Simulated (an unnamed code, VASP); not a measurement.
**HgTe in VASP and in the unnamed code**

Contents of POSCAR:

```
HgTe
1.0
   -0.1096385963      3.1795192925      3.1795192925
    3.1795192925     -0.1096385963      3.1795192925
    3.1795192925      3.1795192925     -0.1096385963
Hg Te
1 1
Direct
   -0.0043648214     -0.0043648214     -0.0043648214
    0.2543648214      0.2543648214      0.2543648214
```

INCAR.step1

```
PREC = Accurate
ENCUT = 520
ISMEAR = 0
SIGMA = 0.01
LREAL = False
LASPH = True
NELM = 80
NBANDS = 16
GGA = PE
ALGO = Normal
EDIFF = 1E-4
LWAVE = True
LCHARG = False
```

File INCAR.step2:

```
PREC = Accurate
ENCUT = 520
EDIFF = 1E-6
ISMEAR = 0
SIGMA = 0.01
LREAL = False
LASPH = True
NELM = 80
ALGO = Normal
ISIF = 2
LWAVE = False
LCHARG = True
METAGGA = R2SCAN
LMIXTAU = True
LELF = True
LVHAR = True
NBANDS = 16
ISTART = 1
```

Contents of KPOINTS:

```
regular mesh
0
Gamma
  6 6 6
```

Input for the unnamed code:

```yaml
crystal:
  lattice:
    - [-0.1096385963, 3.1795192925, 3.1795192925]
    - [3.1795192925, -0.1096385963, 3.1795192925]
    - [3.1795192925, 3.1795192925, -0.1096385963]
  atoms:
    - { symbol: Hg, position: [-0.0043648214, -0.0043648214, -0.0043648214] }
    - { symbol: Te, position: [0.2543648214, 0.2543648214, 0.2543648214] }
kpoints:
  mp_grid: { grid: [6, 6, 6] }
  band_path:
    path:
      - [0.0, 0.0, 0.0]
      - [-0.5, -0.5, 0.0]
      - [-0.375, -0.375, 0.25]
      - [-0.375, 0.0, 0.375]
      - [0.0, 0.0, 0.5]
      - [-0.5, -0.25, 0.25]
    npoints: 1
hamiltonian:
  xc: r2scan
scf:
  occupations: { method: fixed }
  n_extra_bands: 4
output:
  forces: true
  stress: true
  eigenvalues: true
```

Change from the starting cell: shear_111 strain -5.0%.

Alike in both runs: task single point; functional r2SCAN; k mesh 6 × 6 × 6; no spin polarisation.

|  | VASP | unnamed code |
| --- | --- | --- |
| version | VASP 6.6.1 | unnamed code |
| potentials or method | VASP PAW PBE potentials, release 64 (Hg, Te) | plane waves, PAW |
| plane-wave cutoff (eV) | 520 | 500 |
| occupations | gaussian, width 0.01 eV | fixed |
| valence electrons in the cell | 18 | 36 |

```csv
,VASP,unnamed code,unnamed code less VASP
gap on the k mesh at the Fermi level (eV),0.23,0.22,-0.004
pressure (GPa),2.3,2.2,-0.08
"traceless stress, the component that is largest in VASP (GPa)",0.60,0.60,-0.001
rms of the force components (eV/Å),0.004,0.003,-0.0008
```

VASP's potentials were made for PBE, not for r2SCAN. Atom by atom the forces differ by 0.001 eV/Å (rms over components). VASP's potentials hold 18 valence electrons a cell and the unnamed code's 36, so a difference there can come from the potentials and not from the codes.

Spin-orbit coupling is off throughout.
